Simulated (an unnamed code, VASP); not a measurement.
Sb5P2: VASP beside the unnamed code

```
CELL_PARAMETERS angstrom
6.45726 0.00000 0.06824
0.00000 3.00062 0.00000
-1.33640 0.00000 9.50235
ATOMIC_POSITIONS crystal
Sb 0.21596 0.00000 0.58691
Sb 0.78404 0.00000 0.41309
Sb 0.69247 0.00000 0.72203
Sb 0.30753 0.00000 0.27797
Sb 0.50000 0.00000 0.00000
P 0.06623 0.00000 0.90034
P 0.93377 0.00000 0.09966
```

Alike in both runs: functional PBE; k mesh 4 × 6 × 2; occupations gaussian, width 0.1 eV; no spin polarisation.

The unnamed code relaxed the structure, and its values are those at the end. VASP's run is a single point on that final structure, the one shown.

|  | VASP | unnamed code |
| --- | --- | --- |
| version | VASP 6.6.1 | unnamed code |
| potentials or method | VASP PAW PBE potentials, release 64 (Sb, P) | scalar-relativistic, plane waves, PAW |
| plane-wave cutoff (eV) | 520 | 420 |
| valence electrons in the cell | 35 | 85 |

|  | VASP | unnamed code | unnamed code less VASP |
| --- | --- | --- | --- |
| gap on the k mesh at the Fermi level (eV) | none | none | - |
| pressure (GPa) | 0.0 | 0.0 | +0.04 |
| rms of the force components (eV/Å) | 0.016 | 0.016 | -0.0006 |

A gap of «none» marks a metal or a gap that the smearing closes. VASP's potentials hold 35 valence electrons a cell and the unnamed code's 85, so a difference there can come from the potentials and not from the codes.

Neither program's run includes spin-orbit coupling.

Cost of the runs:

|  | VASP | unnamed code |
| --- | --- | --- |
| wall time | not given | 171 s |
| run on | 1 core | 1 thread |
| processor | virtual AMD Turin | Arm Neoverse V1 |
| launch command | `mpirun -np 1 vasp_std > vasp.out` | `dft run input.yaml --threads 1 --pin off --max-ram 2560MiB --backend cpu --events-out ev --progress --plain --runs-dir out` |

Each run was timed once on a shared host, so it is rough. The unnamed code's time covers its whole relaxation, of 15 steps. The unnamed code was a development build. These times show the scale of the cost.
